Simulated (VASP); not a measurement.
Here is a VASP 6.6.1 calculation.

Contents of INCAR:

```
SYSTEM = TaN
PREC = Accurate
ENCUT = 700
EDIFF = 1E-6
ISMEAR = 0
SIGMA = 0.05
LREAL = .FALSE.
LASPH = .TRUE.
NELM = 200
ALGO = Normal
ISIF = 2
LWAVE = .FALSE.
LCHARG = .TRUE.
ISPIN = 2
MAGMOM = 2.2 0.53 0.53 0.23 0.22 0.22
LORBIT = 11
NUPDOWN = 6.6
LMAXMIX = 4
LDAU = .TRUE.
LDAUTYPE = 2
LDAUL = 2 -1
LDAUU = 4 0
LDAUJ = 0 0
LDAUPRINT = 1
LELF = .TRUE.
LVHAR = .TRUE.
NBANDS = 40
GGA_COMPAT = .FALSE.
```

The input KPOINTS:

```
regular mesh
0
G
  4 4 7
  0 0 0
```

The input POSCAR:

```
TaN
1.0
    5.1850002000      0.0000000000      0.0000000000
   -2.5925001000      4.4903418900      0.0000000000
    0.0000000000      0.0000000000      2.9080005300
Ta N
3 3
Direct
    0.0000000000      0.0000000000      0.0000000000
    0.3333333333      0.6666666667      0.5000000000
    0.6666666667      0.3333333333      0.5000000000
    0.5000000000      0.0000000000      0.0000000000
    0.5000000000      0.5000000000      0.0000000000
    0.0000000000      0.5000000000      0.0000000000
```

Potentials or basis: VASP PAW LDA potentials, release 64 (Ta_sv_GW, N).

Run with:

```bash
$ cat potpaw_LDA.64/Ta_sv_GW/POTCAR potpaw_LDA.64/N/POTCAR > POTCAR
$ mpirun -np 1 vasp_std > vasp.out
```

(1) What does it give for the pressure?

Answers

(1) 35.6 GPa.

Caveat: the moment is held away from its start; the stress differs along the axes, from 30 to 48 GPa; the total moment is fixed, so each spin has its own Fermi level and the state may be an excited one.

The LDA+U single point behind this (6 atoms in its input) took 15 min (wall time) on one MPI rank of AMD EPYC 7571. The host was shared with other jobs, which can slow a run.
